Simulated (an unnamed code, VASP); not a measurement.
## Ga2O3 in VASP and in the unnamed code

Contents of INCAR:

```
SYSTEM = Ga2O3
ALGO = Normal
EDIFF = 1E-6
ENCUT = 520
GGA = PE
ISIF = 2
ISMEAR = -1
LASPH = .TRUE.
LCHARG = .TRUE.
LELF = .TRUE.
LREAL = .FALSE.
LVHAR = .TRUE.
LWAVE = .FALSE.
NBANDS = 30
NELM = 60
PREC = Accurate
SIGMA = 0.05
```

File KPOINTS:

```
k-points
0
G
  10 10 4
  0 0 0
```

Contents of POSCAR:

```
Ga2O3
1.0
    2.6282479165     -1.5183028182      0.0000000000
    2.6282479165      1.5183028182      0.0000000000
   -0.0216898095      0.0000000000      7.5311281324
Ga O
2 3
Direct
    0.6668480600      0.6668480600      0.3103706900
    0.3331519400      0.3331519400      0.6896293100
    0.0000000000      0.0000000000      0.5000000000
    0.6681968600      0.6681968600      0.8236547200
    0.3318031400      0.3318031400      0.1763452800
```

Contents of input.yaml:

```yaml
crystal:
  lattice:
    - [2.6282479165, -1.5183028182, 0.0]
    - [2.6282479165, 1.5183028182, 0.0]
    - [-0.0216898095, 0.0, 7.5311281324]
  atoms:
    - { symbol: Ga, position: [0.66684806, 0.66684806, 0.31037069] }
    - { symbol: Ga, position: [0.33315194, 0.33315194, 0.68962931] }
    - { symbol: O, position: [0.0, 0.0, 0.5] }
    - { symbol: O, position: [0.66819686, 0.66819686, 0.82365472] }
    - { symbol: O, position: [0.33180314, 0.33180314, 0.17634528] }
kpoints:
  mp_grid: { grid: [10, 10, 4] }
scf:
  occupations: { method: fermi_dirac, width: 0.05 }
hamiltonian:
  xc: pbe
  pseudopotentials: { kind: all_electron, lapw: { basis_error: 0.001 } }
output:
  forces: true
  stress: true
  eigenvalues: true
```

Change from the starting cell: volume scaled by 0.94.

Alike in both runs: task single point; functional PBE; k mesh 10 × 10 × 4; occupations fermi-dirac, width 0.05 eV; no spin polarisation.

```csv
,VASP,unnamed code
version,VASP 6.6.1,unnamed code
potentials or method,"VASP PAW PBE potentials, release 64 (Ga_d, O), cutoff 520 eV","all-electron LAPW, scalar-relativistic"
```

VASP gave:

```
gap on the k mesh at the Fermi level (eV)                     : 1.64
least direct gap on the mesh (eV)                             : 1.64
pressure (GPa)                                                : -12.5
traceless stress, the component that is largest in VASP (GPa) : -5.79
rms of the force components (eV/Å)                            : 1.568
```

Question: What did the unnamed code give for the same quantities?

Answer: gap on the k mesh at the Fermi level (eV): 1.68; least direct gap on the mesh (eV): 1.68; pressure (GPa): -13.3; traceless stress, the component that is largest in VASP (GPa): -5.58; rms of the force components (eV/Å): 1.583.

Atom by atom the forces differ by 0.020 eV/Å (rms over components). The unnamed code ran all-electron here, and VASP with PAW potentials.

How long it took:

- unnamed code: 97 s of wall time on 4 threads of an Intel Xeon at 2.5 GHz (Skylake/Cascade Lake), started by `dft run input.yaml --threads 4 --pin off --max-ram 12288MiB --backend cpu --events-out ev --progress --plain --runs-dir out`.

Each run was timed once on a host shared with other jobs, which can slow it. A time includes anything else that the run computed. The unnamed code was a development build. These times show the scale of the cost.
